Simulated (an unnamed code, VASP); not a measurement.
## One calculation of Ti4Mo, two programs

```
CELL_PARAMETERS angstrom
2.28996 1.32211 4.63013
-2.28996 1.32211 4.63013
0.00000 -2.64422 4.63013
ATOMIC_POSITIONS crystal
Ti 0.39758 0.39758 0.39758
Ti 0.60242 0.60242 0.60242
Ti 0.81931 0.81931 0.81931
Ti 0.18069 0.18069 0.18069
Mo 0.00000 0.00000 0.00000
```

Alike in both runs: functional PBE; k mesh 4 × 4 × 4; occupations gaussian, width 0.2 eV; no spin polarisation.

The unnamed code relaxed the structure, and its values are those at the end. VASP's run is a single point on that final structure, the one shown.

|  | VASP | unnamed code |
| --- | --- | --- |
| version | VASP 6.6.1 | unnamed code |
| potentials or method | VASP PAW PBE potentials, release 64 (Ti_sv, Mo_sv) | scalar-relativistic, plane waves, PAW |
| plane-wave cutoff (eV) | 520 | 420 |
| valence electrons in the cell | 62 | 62 |

```csv
,VASP,unnamed code,unnamed code less VASP
gap on the k mesh at the Fermi level (eV),none,none,-
pressure (GPa),-0.2,-0.1,+0.16
rms of the force components (eV/Å),0.009,0.003,-0.0064
```

A gap of «none» marks a metal or a gap that the smearing closes.

The k mesh is coarse, so the values compare programs but aren't converged.

Cost of the runs:

|  | unnamed code | VASP |
| --- | --- | --- |
| wall time | 22 s | not given |
| run on | 1 thread | 1 core |
| processor | Arm Neoverse V2 | Intel Xeon 6975P-C (Granite Rapids) |
| launch command | `dft run input.yaml --threads 1 --pin off --max-ram 2560MiB --backend cpu --events-out ev --progress --plain --runs-dir out` | `mpirun -np 1 vasp_std > vasp.out` |

Each run was timed once on a shared host, so it is rough. The unnamed code's time covers its whole relaxation, of 7 steps. The unnamed code was a development build. These times show the scale of the cost.
